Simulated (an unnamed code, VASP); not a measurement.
# KTaO3 in VASP and in the unnamed code

```
K Ta O
1.0
     3.96153    0.00000    0.00000
     0.00000    3.96153    0.00000
     0.00000    0.00000    3.96153
K Ta O
1 1 3
Direct
  0.50000 0.50000 0.50000
  0.00000 0.00000 0.00000
  0.50000 0.00000 0.00000
  0.00000 0.50000 0.00000
  0.00000 0.00000 0.50000
```

Alike in both runs: functional PBEsol; k mesh 6 × 6 × 6; occupations fermi-dirac, width 0.02 eV; no spin polarisation.

The unnamed code relaxed the structure, and its values are those at the end. VASP's run is a single point on that final structure, the one shown.

|  | VASP | unnamed code |
| --- | --- | --- |
| version | VASP 6.6.1 | unnamed code |
| potentials or method | VASP PAW PBE potentials, release 64 (K_sv, Ta_pv, O) | plane-wave PAW, scalar-relativistic |
| plane-wave cutoff (eV) | 600 | 420 |
| valence electrons in the cell | 38 | 40 |

```csv
,VASP,unnamed code,unnamed code less VASP
gap on the k mesh at the Fermi level (eV),2.13,2.17,+0.047
pressure (GPa),4.5,3.8,-0.68
```

VASP's potentials were made for PBE, not for PBEsol. With one functional, cell and mesh, what is left measures potentials, basis and numerics. VASP's potentials hold 38 valence electrons a cell and the unnamed code's 40, so a difference there can come from the potentials and not from the codes. The unnamed code's warnings: stress scf threshold loose.

Spin-orbit coupling is off throughout.

Run times:

- unnamed code: 10 s of wall time on 1 thread of an Intel Xeon at 2.6 GHz (Ice Lake), started by `dft run input.yaml --threads 1 --pin off --max-ram 2560MiB --backend cpu --events-out ev --progress --plain --runs-dir out`.

Each time is that of a single run on a host shared with other jobs, which can slow it. The unnamed code's time covers its whole relaxation. The unnamed code was a development build. These times show the scale of the cost.
